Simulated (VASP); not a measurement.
Runs of VASP 6.6.1 on K2S. The structure is that of space group Fm-3m (No. 225), or close to it. The cells are those of the table. 

```csv
cell,gap on the mesh (eV),pressure (GPa)
"a = 5.427 Å, angles 60.0°, 3 atoms",2.11,-1.3
"a = 5.295 Å, angles 60.0°, 3 atoms",2.30,(a)
"a = 5.156 Å, angles 60.0°, 3 atoms",2.50,1.5
"a = 5.362 Å, angles 60.0°, 3 atoms",(b),(c)
"a = 5.008 Å, angles 60.0°, 3 atoms",2.73,4.1
"a = 5.083 Å, angles 60.0°, 3 atoms",2.61,2.7
```

Alike in all rows: task single point; level PBE; potentials or basis VASP PAW PBE potentials, release 64 (K_sv, S); no spin polarisation; k mesh 4 × 4 × 4; cutoff (eV) 500; smearing gaussian 0.01 eV.

Fill in the values left out.

(a) -0.2; (b) 2.20; (c) -0.8.

Caveats: the cell stands under pressure (at least some runs).

A k mesh can miss the band edges.

Time and hardware: 6 timed runs behind this (PBE single point; inputs of 3 atoms) needed 12 to 13 s of wall time each (median 12 s), on one MPI rank of AMD EPYC 9R45 (Zen 5). Launch command: `mpirun -np 1 vasp_std > vasp.out`. The hosts were shared with other jobs.
